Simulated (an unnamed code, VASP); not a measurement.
**Rb in VASP and in the unnamed code**

```
Rb
1.0
     0.00000    5.38958    5.38958
     5.38958    0.00000    5.38958
     5.38958    5.38958    0.00000
Rb
2
Cartesian
  1.3474 1.3474 1.3474
  9.4318 9.4318 9.4318
```

Alike in both runs: functional revPBE; k mesh 6 × 6 × 6; occupations fermi-dirac, width 0.1 eV; no spin polarisation.

The unnamed code relaxed the structure, and its values are those at the end. VASP's run is a single point on that final structure, the one shown.

|  | VASP | unnamed code |
| --- | --- | --- |
| version | VASP 6.6.1 | unnamed code |
| potentials or method | VASP PAW PBE potentials, release 64 (Rb_sv) | plane waves (420 eV) with PAW, scalar-relativistic |
| plane-wave cutoff (eV) | 520 | 420 |
| valence electrons in the cell | 18 | 18 |

```tsv
	VASP	unnamed code	unnamed code less VASP
pressure (GPa)	0.0	0.0	0.00
```

VASP's potentials were made for PBE, not for revPBE.
